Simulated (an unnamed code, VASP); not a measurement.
Bi2Te5 in VASP and in the unnamed code

The input INCAR:

```
PREC = Accurate
ENCUT = 520
EDIFF = 1E-7
ISMEAR = 0
SIGMA = 0.1
LREAL = False
LASPH = True
NELM = 80
ALGO = Normal
ISIF = 2
LWAVE = False
LCHARG = False
GGA = PE
NBANDS = 39
```

File KPOINTS:

```
Automatic mesh
0
Gamma
  4 4 4
```

Contents of POSCAR:

```
Bi2Te5
1.0
    7.4673683600      0.0000000000      0.0000000000
    0.0000000000      7.4673683600      0.0000000000
    0.0000000000      0.0000000000      4.6035767600
Bi Te
2 5
Direct
    0.5000000000      0.0000000000      0.0000000000
    0.0000000000      0.5000000000      0.0000000000
    0.6685171600      0.6685171600      0.0000000000
    0.3314828400      0.3314828400      0.0000000000
    0.3314828400      0.6685171600      0.0000000000
    0.6685171600      0.3314828400      0.0000000000
    0.5000000000      0.5000000000      0.5000000000
```

Input for the unnamed code:

```yaml
crystal:
  lattice:
    - [7.46736836, 0.0, 0.0]
    - [0.0, 7.46736836, 0.0]
    - [0.0, 0.0, 4.60357676]
  atoms:
    - { symbol: Bi, position: [0.5, 0.0, 0.0] }
    - { symbol: Bi, position: [0.0, 0.5, 0.0] }
    - { symbol: Te, position: [0.66851716, 0.66851716, 0.0] }
    - { symbol: Te, position: [0.33148284, 0.33148284, 0.0] }
    - { symbol: Te, position: [0.33148284, 0.66851716, 0.0] }
    - { symbol: Te, position: [0.66851716, 0.33148284, 0.0] }
    - { symbol: Te, position: [0.5, 0.5, 0.5] }
basis:
  ecutwfc: 420
kpoints:
  mp_grid: { grid: [4, 4, 4] }
hamiltonian:
  xc: pbe
scf:
  occupations: { method: gaussian, width: 0.1 }
  lower_state_search: "off"
output:
  forces: true
  stress: true
  eigenvalues: true
```

Alike in both runs: task single point; functional PBE; k mesh 4 × 4 × 4; occupations gaussian, width 0.1 eV; no spin polarisation.

|  | VASP | unnamed code |
| --- | --- | --- |
| version | VASP 6.6.1 | unnamed code |
| potentials or method | VASP PAW PBE potentials, release 64 (Bi_d, Te) | scalar-relativistic, plane waves, PAW |
| plane-wave cutoff (eV) | 520 | 420 |
| valence electrons in the cell | 60 | 110 |

VASP gave:

| Item | Value |
| --- | --- |
| gap on the k mesh at the Fermi level (eV) | none |
| rms of the force components (eV/Å) | 3.664 |

Question: Which values does the unnamed code return?

Answer: gap on the k mesh at the Fermi level (eV): none; rms of the force components (eV/Å): 3.601.

Atom by atom the forces differ by 0.063 eV/Å (rms over components). A gap of «none» marks a metal or a gap that the smearing closes. With one functional, cell and mesh, what is left measures potentials, basis and numerics. VASP's potentials hold 60 valence electrons a cell and the unnamed code's 110, so a difference there can come from the potentials and not from the codes.

Neither program's run includes spin-orbit coupling.

Time and hardware:

- unnamed code: 39 s of wall time on 1 thread of an Arm Neoverse N1, started by `dft run input.yaml --threads 1 --pin off --max-ram 2560MiB --backend cpu --events-out ev --progress --plain --runs-dir out`.

Each run was timed once on a host shared with other jobs, which can slow it. A run may also have computed things that aren't shown. The unnamed code was a development build.
